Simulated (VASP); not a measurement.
# As (I4_1/amd) in VASP: further runs

Runs on As. Level: LDA. Tasks: single point.

All numbers are computed with VASP 6.6.1; they aren't measurements. Logs are shortened: lines on timing, memory, paths and dates and some standing lists are left out, and cuts for length are marked.

## Step 1: The cell of the first run

Symmetry: I4_1/amd, No. 141, tetragonal system. Conventional cell: a = 4.894 Å, b = 4.894 Å, c = 2.570 Å, α = 90.00°, β = 90.00°, γ = 90.00°. Within 3.3 Å of As (site symmetry -4m2) lie 10 As at 2.53 to 3.11 Å.

## Step 2: Single point, LDA

INCAR reads:

```
ALGO = Normal ; EDIFF = 1E-6
ENCUT = 500 ; GGA = CA
GGA_COMPAT = False ; ISIF = 2
ISMEAR = -1 ; LASPH = True
LCHARG = False ; LREAL = False
LWAVE = False ; NBANDS = 12
NELM = 120 ; PREC = Accurate
SIGMA = 0.1
```

KPOINTS reads:

```
k-points
0
Gamma
  16 16 16
```

POSCAR reads:

```
As
1.0
   -2.4468012697      2.4468012697      1.2850128428
    2.4468012697     -2.4468012697      1.2850128428
    2.4468012697      2.4468012697     -1.2850128428
As
2
Direct
   -0.3750000000     -0.1250000000     -0.2500000000
    0.3750000000      0.1250000000      0.2500000000
```

Potentials or basis: VASP PAW LDA potentials, release 64 (As).

On the command line:

```sh
$ cat potpaw_LDA.64/As/POTCAR > POTCAR
$ mpirun -np 1 vasp_std > vasp.out
```

OUTCAR:

```text
EDIFF = 1E-6
   ENCUT = 500
   GGA = CA
   ISIF = 2
   ISMEAR = -1
   LASPH = True
   LREAL = False
   NELM = 120
   PREC = Accurate

 ion  position               nearest neighbor table
   1  0.625  0.875  0.750-   2 2.53   2 2.53   2 2.53   2 2.53
   2  0.375  0.125  0.250-   1 2.53   1 2.53   1 2.53   1 2.53

  LATTYP: Found a body centered tetragonal cell.
 ALAT       =     4.8936025394
 C/A-ratio  =     0.5251807160

  Lattice vectors:

 A1 = (  -2.4468012697,   2.4468012697,   1.2850128428)
 A2 = (   2.4468012697,  -2.4468012697,   1.2850128428)
 A3 = (   2.4468012697,   2.4468012697,  -1.2850128428)

Analysis of symmetry for initial positions (statically):
=====================================================================
 Subroutine PRICEL returns:
 Original cell was already a primitive cell.

 Routine SETGRP: Setting up the symmetry group for a
 body centered tetragonal supercell.

 Subroutine GETGRP returns: Found 16 space group operations
 (whereof  4 operations were pure point group operations)
 out of a pool of 16 trial point group operations.

The static configuration has the point symmetry C_2h.
 The point group associated with its full space group is D_4h.

Analysis of symmetry for dynamics (positions and initial velocities):
=====================================================================
 Subroutine PRICEL returns:
 Original cell was already a primitive cell.

 Routine SETGRP: Setting up the symmetry group for a
 body centered tetragonal supercell.

 Subroutine GETGRP returns: Found 16 space group operations
 (whereof  4 operations were pure point group operations)
 out of a pool of 16 trial point group operations.

The dynamic configuration has the point symmetry C_2h.
 The point group associated with its full space group is D_4h.

 Subroutine INISYM returns: Found 16 space group operations
 (whereof  4 operations are pure point group operations),
 and found     1 'primitive' translations

----------------------------------------------------------------------------------------

                                     Primitive cell

  volume of cell :      30.7726

  direct lattice vectors                    reciprocal lattice vectors
    -2.446801270  2.446801270  1.285012843     0.000000000  0.204348431  0.389101170
     2.446801270 -2.446801270  1.285012843     0.204348431  0.000000000  0.389101170
     2.446801270  2.446801270 -1.285012843     0.204348431  0.204348431  0.000000000

  length of vectors
     3.691196407  3.691196407  3.691196407     0.439497442  0.439497442  0.288992322

[... 92 lines left out ...]
   NUPDOWN=      -1.0000    fix difference up-down
   EMIN   =  10.00;   EMAX   =-10.00  energy-range for DOS
   EFERMI =   0.00;   METHOD = LEGACY
   ISMEAR =    -1;   SIGMA  =   0.10  broadening in eV -4-tet -1-fermi 0-gaus
   EFERMI_NEDOS =   21; number of points for ismear=-14 and -15
   IALGO  =     38    algorithm
   IMIX   =      4    mixing-type and parameters
     AMIX     =   0.40;   BMIX     =  1.00
     AMIX_MAG =   1.60;   BMIX_MAG =  1.00
  volume/ion in A,a.u.               =      15.39       103.83
  Fermi-wavevector in a.u.,A,eV,Ry     =   1.125520  2.126924 17.235796  1.266795
  Thomas-Fermi vector in A             =   2.262197
   LORBIT       =      0    0 simple, 1 ext, 2 COOP (PROOUT), +10 PAW based schemes
   GGA     = CA    functional components
   LHFCALC =     F    Hartree Fock is set to
   AEXX    =    0.0000 exact exchange contribution
   IVDW    =     0    specifies the selected vdW correction
   LEPSILON=     F    determine dielectric tensor
   LRPA    =     F    only Hartree local field effects (RPA)
 non-spin polarized calculation
  energy-cutoff  :      500.00
  volume of cell :       30.77
 maximum number of plane-waves:       802
   NGX = 13   NGY = 13   NGZ = 13

 number of electron      10.0000000 magnetization

 number of electron       9.9999998 magnetization

 Free energy of the ion-electron system (eV)
  ---------------------------------------------------
  ext. energy  EPLUGINS =         0.00000000
  ---------------------------------------------------
  free energy    TOTEN  =        -9.78809933 eV

  energy without entropy =       -9.76540047  energy(sigma->0) =       -9.77674990

 E-fermi :   9.4759     XC(G=0): -11.7383

 val. band max:        9.4756487727   @ k =  -0.1250   0.4375   0.1250
 cond. band min:       9.4839582645   @ k =  -0.0625   0.5000   0.0625
 fundamental gap:      0.0083094918
 Fermi energy:         9.4759411829

 k-point     1 :       0.0000    0.0000    0.0000
  band No.  band energies     occupation
      1      -8.1990      2.00000
      2       1.3995      2.00000
      3       4.0052      2.00000
      4       4.0052      2.00000
      5      10.7874      0.00000
      6      14.7165      0.00000
      7      14.7165      0.00000
      8      16.2166      0.00000
      9      16.5322      0.00000
     10      19.2299      0.00000
     11      20.4246      0.00000
     12      22.6084      0.00000
[... 331 lines left out ...]
 k-point    24 :      -0.0625    0.0625    0.0000
  band No.  band energies     occupation
      1      -8.1521      2.00000
      2       1.0276      2.00000
      3       4.0562      2.00000
      4       4.2819      2.00000
      5      11.0178      0.00000
      6      14.1869      0.00000
      7      14.4578      0.00000
      8      16.4080      0.00000
      9      16.4948      0.00000
     10      19.5681      0.00000
     11      20.5401      0.00000
     12      22.4002      0.00000

 [... further k-points ...]

------------------------ aborting loop because EDIFF is reached ----------------------------------------

  FORCE on cell =-STRESS in cart. coord.  units (eV):
  Direction    XX          YY          ZZ          XY          YZ          ZX
  --------------------------------------------------------------------------------------
  -------------------------------------------------------------------------------------
  Total        6.1979514      6.1979514      6.1881368      0.0000000      0.0000000     -0.0000000
  in kB      322.6962332    322.6962332    322.1852379      0.0000000      0.0000000     -0.0000000
  external PRESSURE =     322.5259014 kB  Pullay stress =       0.0000000 kB

 VOLUME and BASIS-vectors are now :
 -----------------------------------------------------------------------------
  energy-cutoff  :      500.00
  volume of cell :       30.77
      direct lattice vectors                 reciprocal lattice vectors
    -2.446801270  2.446801270  1.285012843     0.000000000  0.204348431  0.389101170
     2.446801270 -2.446801270  1.285012843     0.204348431  0.000000000  0.389101170
     2.446801270  2.446801270 -1.285012843     0.204348431  0.204348431  0.000000000

 POSITION                                       TOTAL-FORCE (eV/Angst)
 -----------------------------------------------------------------------------------
      2.44680      1.22340      0.96376        -0.000000     -0.000000     -0.000000
      0.00000      1.22340      0.32125         0.000000      0.000000      0.000000
 -----------------------------------------------------------------------------------
    total drift:                               -0.000000      0.000000     -0.000000

  FREE ENERGIE OF THE ION-ELECTRON SYSTEM (eV)
  ---------------------------------------------------
  free  energy   TOTEN  =        -9.7880993293 eV

  energy  without entropy=       -9.7654004654  energy(sigma->0) =       -9.77674990
```

OSZICAR:

```text
N       E                     dE             d eps       ncg     rms          rms(c)
DAV:   1     0.232004261035E+02    0.23200E+02   -0.42852E+03  8384   0.698E+02
DAV:   2    -0.865284447331E+01   -0.31853E+02   -0.30340E+02 11440   0.111E+02
DAV:   3    -0.983408288943E+01   -0.11812E+01   -0.11711E+01 10400   0.210E+01
DAV:   4    -0.983754555716E+01   -0.34627E-02   -0.34621E-02  9540   0.129E+00
DAV:   5    -0.983754926761E+01   -0.37104E-05   -0.37104E-05 10088   0.466E-02    0.529E+00
DAV:   6    -0.980509854193E+01    0.32451E-01   -0.49079E-03  9216   0.431E-01    0.316E+00
DAV:   7    -0.978814480155E+01    0.16954E-01   -0.94328E-03  9232   0.612E-01    0.588E-02
DAV:   8    -0.978809905799E+01    0.45744E-04   -0.16537E-04  9700   0.828E-02    0.136E-02
DAV:   9    -0.978809932927E+01   -0.27128E-06   -0.65577E-06  9984   0.142E-02
   1 F= -.97880993E+01 E0= -.97767499E+01  d E =-.226989E-01
```

Run time: 64 s. Hardware: 1 thread of Intel Xeon 8481C, shared host; peak memory 0.22 GiB.

What came out:

* Free energy: -9.7881 eV
* Pressure: 32.3 GPa
* Band gap on the k mesh: zero (bands 5 and 6 overlap by 8.50 eV)

Caveat: the cell stands under pressure.

## Step 3: Single point, LDA

INCAR reads:

```
SYSTEM = As
ALGO = Normal ; EDIFF = 1E-6
ENCUT = 500 ; GGA_COMPAT = .False.
ISIF = 2 ; ISMEAR = -1
LASPH = .True. ; LCHARG = .False.
LREAL = .False. ; LWAVE = .False.
NBANDS = 12 ; NELM = 120
PREC = Accurate ; SIGMA = 0.1
```

KPOINTS reads:

```
k-points
0
Gamma
  16 16 16
  0 0 0
```

POSCAR reads:

```
As
1.0
   -2.4470889619      2.4470889619      1.2850833249
    2.4470889619     -2.4470889619      1.2850833249
    2.4470889619      2.4470889619     -1.2850833249
As
2
Direct
   -0.3750000000     -0.1250000000     -0.2500000000
    0.3750000000      0.1250000000      0.2500000000
```

Potentials or basis: VASP PAW LDA potentials, release 64 (As).

On the command line:

```sh
$ cat potpaw_LDA.64/As/POTCAR > POTCAR
$ mpirun -np 1 vasp_std > vasp.out
```

Wall time 74 s (1 thread of Intel Xeon 8481C, shared host); peak memory 0.22 GiB.

Results (log left out):

| Quantity | Value |
| --- | --- |
| Free energy | -9.7899 eV |
| Pressure | 32.2 GPa |
| Band gap on the k mesh | zero (bands 5 and 6 overlap by 8.49 eV) |

Levels at points of the mesh, in eV from the Fermi level:
| k point | band 3 | band 4 | band 5 | band 6 | band 7 | band 8 |
| --- | --- | --- | --- | --- | --- | --- |
| (0.00, 0.00, 0.00) | -5.47 | -5.47 | 1.31 | 5.24 | 5.24 | 6.74 |
| (0.50, 0.00, 0.00) | -5.85 | -5.09 | -4.01 | 0.45 | 1.15 | 3.21 |
| (0.50, 0.50, 0.00) | -2.28 | -2.28 | -0.92 | -0.92 | 6.33 | 6.33 |
| (0.50, 0.50, 0.50) | -9.17 | -9.17 | 4.96 | 4.96 | 8.67 | 8.67 |

Caveat: the cell stands under pressure.
